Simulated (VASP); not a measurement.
# Al3Cu (P4/mmm) in VASP: notebook, part 2 of 2

VASP 6.6.1. Earlier steps stand in the parts before.

## (4) Single point, r2SCAN (strain along c alone, the other axes held: -3.0 %, then relaxed in part)

Contents of POSCAR:

```
Al3Cu
1.0
    2.7737808625      0.0000000000      0.0000000000
    0.0000000000      2.7737808625      0.0000000000
    0.0000000000      0.0000000000      7.3641072251
Al Cu
3 1
Direct
    0.0000000000      0.0000000000      0.5000000000
    0.5000000000      0.5000000000      0.2238686167
    0.5000000000      0.5000000000      0.7761313833
    0.0000000000      0.0000000000      0.0000000000
```

Contents of INCAR.step1:

```
SYSTEM = Al3Cu
ALGO = Normal
EDIFF = 1E-4
ENCUT = 520
GGA = PE
ISMEAR = 0
LASPH = .TRUE.
LCHARG = .FALSE.
LREAL = .FALSE.
LWAVE = .TRUE.
NBANDS = 18
NELM = 100
PREC = Accurate
SIGMA = 0.1
```

Contents of INCAR.step2:

```
SYSTEM = Al3Cu
ALGO = Normal
EDIFF = 1E-6
ENCUT = 520
ISIF = 2
ISMEAR = 0
ISTART = 1
LASPH = .TRUE.
LCHARG = .FALSE.
LMIXTAU = .TRUE.
LREAL = .FALSE.
LWAVE = .FALSE.
METAGGA = R2SCAN
NBANDS = 18
NELM = 100
PREC = Accurate
SIGMA = 0.1
```

Contents of KPOINTS:

```
k-points
0
G
  18 18 8
  0 0 0
```

Potentials or basis: VASP PAW PBE potentials, release 64 (Al, Cu).

Launch:

```
cat potpaw_PBE.64/Al/POTCAR potpaw_PBE.64/Cu/POTCAR > POTCAR
cp INCAR.step1 INCAR
mpirun -np 1 vasp_std > vasp.out
cp INCAR.step2 INCAR
mpirun -np 1 vasp_std > vasp.out
```

OUTCAR:

```text
SYSTEM = Al3Cu
   EDIFF = 1E-6
   ENCUT = 520
   ISIF = 2
   ISMEAR = 0
   ISTART = 1
   LASPH = .TRUE.
   LREAL = .FALSE.
   METAGGA = R2SCAN
   NELM = 100
   PREC = Accurate

 ion  position               nearest neighbor table
   1  0.000  0.000  0.500-   2 2.83   3 2.83   2 2.83   3 2.83   2 2.83   3 2.83   2 2.83   3 2.83

   2  0.500  0.500  0.224-   4 2.56   4 2.56   4 2.56   4 2.56   1 2.83   1 2.83   1 2.83   1 2.83
                             3 3.30
   3  0.500  0.500  0.776-   4 2.56   4 2.56   4 2.56   4 2.56   1 2.83   1 2.83   1 2.83   1 2.83
                             2 3.30
   4  0.000  0.000  0.000-   2 2.56   3 2.56   2 2.56   3 2.56   2 2.56   3 2.56   2 2.56   3 2.56

  LATTYP: Found a simple tetragonal cell.
 ALAT       =     2.7737808625
 C/A-ratio  =     2.6548987069

  Lattice vectors:

 A1 = (   2.7737808625,   0.0000000000,   0.0000000000)
 A2 = (   0.0000000000,   2.7737808625,   0.0000000000)
 A3 = (   0.0000000000,   0.0000000000,   7.3641072251)

Analysis of symmetry for initial positions (statically):
=====================================================================
[... 178 lines left out ...]

 val. band max:        8.8167665248   @ k =   0.4444   0.3889   0.0000
 cond. band min:       8.8356697542   @ k =   0.3889   0.3333   0.1250
 fundamental gap:      0.0189032295
 Fermi energy:         8.8292210349

 k-point     1 :       0.0000    0.0000    0.0000
  band No.  band energies     occupation
      1      -3.2915      2.00000
      2      -0.5784      2.00000
      3      -0.2469      2.00000
      4       4.0055      2.00000
      5       4.1477      2.00000
      6       4.9528      2.00000
[... 481 lines left out ...]
      5       4.3079      2.00000
      6       4.4819      2.00000
[... 10 lines left out ...]
     17      17.3974      0.00000
     18      18.7602      0.00000

 [... further k-points ...]

------------------------ aborting loop because EDIFF is reached ----------------------------------------

  FORCE on cell =-STRESS in cart. coord.  units (eV):
  Direction    XX          YY          ZZ          XY          YZ          ZX
  --------------------------------------------------------------------------------------
  -------------------------------------------------------------------------------------
  Total        0.5938913      0.5938913      2.1877012      0.0000000      0.0000000      0.0000000
  in kB       16.7939616     16.7939616     61.8634581      0.0000000      0.0000000      0.0000000
  external PRESSURE =      31.8171271 kB  Pullay stress =       0.0000000 kB

 VOLUME and BASIS-vectors are now :
 -----------------------------------------------------------------------------
  energy-cutoff  :      520.00
  volume of cell :       56.66
      direct lattice vectors                 reciprocal lattice vectors
     2.773780863  0.000000000  0.000000000     0.360518747  0.000000000  0.000000000
     0.000000000  2.773780863  0.000000000     0.000000000  0.360518747  0.000000000
     0.000000000  0.000000000  7.364107225     0.000000000  0.000000000  0.135793786

 POSITION                                       TOTAL-FORCE (eV/Angst)
 -----------------------------------------------------------------------------------
      0.00000      0.00000      3.68205         0.000000      0.000000      0.000000
      1.38689      1.38689      1.64859         0.000000     -0.000000      0.022139
      1.38689      1.38689      5.71551         0.000000     -0.000000     -0.022139
      0.00000      0.00000      0.00000         0.000000      0.000000      0.000000
 -----------------------------------------------------------------------------------
    total drift:                                0.000000      0.000000     -0.000000

  FREE ENERGIE OF THE ION-ELECTRON SYSTEM (eV)
  ---------------------------------------------------
  free  energy   TOTEN  =       -31.3966747656 eV

  energy  without entropy=      -31.3905467611  energy(sigma->0) =      -31.39361076
```

Wall time 6 min (1 thread of Intel Xeon 6975P-C (Granite Rapids), shared host); peak memory 0.38 GiB.

What came out:

- Free energy: -31.3967 eV
- Pressure: 3.2 GPa
- Largest force: 0.022 eV/Å
- Band gap on the k mesh: zero (bands 10 and 11 overlap by 7.05 eV)

Forces in eV/Å, atoms in the order of the input:
```
Al   0.000  0.000  0.000
Al   0.000  0.000  0.022
Al   0.000  0.000 -0.022
Cu   0.000  0.000  0.000
```

Stress tensor (GPa, compression positive):
```
1.68 0.00 0.00
0.00 1.68 0.00
0.00 0.00 6.19
```

Levels at points of the mesh, in eV from the Fermi level:
```tsv
k point	band 7	band 8	band 9	band 10	band 11	band 12	band 13	band 14
(0.00, 0.00, 0.00)	-3.88	-3.48	-1.61	1.05	6.46	6.92	6.92	8.25
(0.50, 0.00, 0.00)	-3.98	-3.85	-3.77	-2.41	-1.98	3.12	4.44	4.77
(0.50, 0.50, 0.00)	-2.94	-0.69	-0.49	0.07	0.07	0.47	0.47	0.52
(0.00, 0.00, 0.50)	-3.88	-3.67	-3.48	5.07	6.46	6.59	7.54	7.54
(0.50, 0.00, 0.50)	-3.98	-3.77	-2.85	-1.03	-0.82	0.18	1.20	9.60
(0.50, 0.50, 0.50)	-2.13	-1.96	-1.96	-0.74	-0.70	0.47	1.94	3.44
```

Caveat: the cell differs from its parent crystal (strain along c alone, the other axes held: -3.0 %, then relaxed in part); the cell stands under pressure; the PAW data sets were made with another functional, which shifts forces and pressure a little.

## (5) Single point, r2SCAN (strain along c alone, the other axes held: -2.0 %, then relaxed in part)

Contents of POSCAR:

```
Al3Cu
1.0
    2.7737808625      0.0000000000      0.0000000000
    0.0000000000      2.7737808625      0.0000000000
    0.0000000000      0.0000000000      7.4400258563
Al Cu
3 1
Direct
    0.0000000000      0.0000000000      0.5000000000
    0.5000000000      0.5000000000      0.2236652784
    0.5000000000      0.5000000000      0.7763347216
    0.0000000000      0.0000000000      0.0000000000
```

Contents of INCAR.step1:

```
SYSTEM = Al3Cu
ALGO = Normal
EDIFF = 1E-4
ENCUT = 520
GGA = PE
ISMEAR = 0
LASPH = .True.
LCHARG = .False.
LREAL = .False.
LWAVE = .True.
NBANDS = 18
NELM = 80
PREC = Accurate
SIGMA = 0.1
```

Contents of INCAR.step2:

```
SYSTEM = Al3Cu
ALGO = Normal
EDIFF = 1E-7
ENCUT = 520
ISIF = 2
ISMEAR = 0
ISTART = 1
LASPH = .True.
LCHARG = .False.
LMIXTAU = .True.
LREAL = .False.
LWAVE = .False.
METAGGA = R2SCAN
NBANDS = 18
NELM = 80
PREC = Accurate
SIGMA = 0.1
```

Contents of KPOINTS:

```
k-points
0
Gamma
  18 18 8
  0 0 0
```

Launch:

```
cat potpaw_PBE.64/Al/POTCAR potpaw_PBE.64/Cu/POTCAR > POTCAR
cp INCAR.step1 INCAR
mpirun -np 1 vasp_std > vasp.out
cp INCAR.step2 INCAR
mpirun -np 1 vasp_std > vasp.out
```

Run time: 6.5 min. Hardware: 1 thread of Intel Xeon 6975P-C (Granite Rapids), shared host; peak memory 0.38 GiB.

Results (log left out):

```yaml
Free_energy: -31.4153 eV
Pressure: 1.9 GPa
Largest_force: 0.021 eV/Å
Band_gap_on_the_k_mesh: zero (bands 10 and 11 overlap by 6.87 eV)
```

Forces on the atoms (eV/Å):
```
Al   0.000  0.000  0.000
Al   0.000  0.000  0.021
Al   0.000  0.000 -0.021
Cu   0.000  0.000  0.000
```

Stress tensor (GPa, compression positive):
```
0.90 0.00 0.00
0.00 0.90 0.00
0.00 0.00 4.04
```

Levels at points of the mesh, in eV from the Fermi level:
```csv
k point,band 6,band 7,band 8,band 9,band 10,band 11,band 12,band 13,band 14,band 15
"(0.00, 0.00, 0.00)",-3.84,-3.84,-3.45,-1.74,0.88,6.52,7.00,7.00,8.27,9.61
"(0.50, 0.00, 0.00)",-4.44,-3.94,-3.84,-3.74,-2.43,-1.97,3.00,4.31,4.61,5.84
"(0.50, 0.50, 0.00)",-2.87,-2.87,-0.63,-0.44,0.09,0.09,0.47,0.47,0.56,2.59
"(0.00, 0.00, 0.50)",-3.84,-3.84,-3.70,-3.45,4.80,6.34,6.52,7.60,7.60,7.77
"(0.50, 0.00, 0.50)",-4.53,-3.94,-3.74,-2.83,-1.06,-0.90,0.14,1.10,9.45,9.56
"(0.50, 0.50, 0.50)",-2.07,-2.07,-1.91,-1.91,-0.67,-0.64,0.52,1.94,3.43,3.43
```

Caveat: the cell differs from its parent crystal (strain along c alone, the other axes held: -2.0 %, then relaxed in part); the PAW data sets were made with another functional, which shifts forces and pressure a little.

## (6) Overview

```tsv
cell	gap on the mesh (eV)	pressure (GPa)	largest force (eV/Å)
a = 2.760, b = 2.760, c = 7.744 Å, 4 atoms, atomic positions A	none	-1.2	0.04
a = 2.765, b = 2.765, c = 7.744 Å, 4 atoms, atomic positions B	none	-1.6	0.02
a = 2.774, b = 2.774, c = 7.364 Å, 4 atoms, atomic positions C	none	3.2	0.02
a = 2.774, b = 2.774, c = 7.440 Å, 4 atoms, atomic positions B	none	1.9	0.02
```

Alike in all rows: task single point; level r2SCAN; potentials or basis VASP PAW PBE potentials, release 64 (Al, Cu); no spin polarisation; k mesh 18 × 18 × 8; cutoff (eV) 520; smearing gaussian 0.1 eV.

Caveats: the PAW data sets were made with another functional, which shifts forces and pressure a little; the cell stands under pressure (at least some runs).

Total energies depend on the potentials used, so only differences within one code and one set of settings carry meaning.
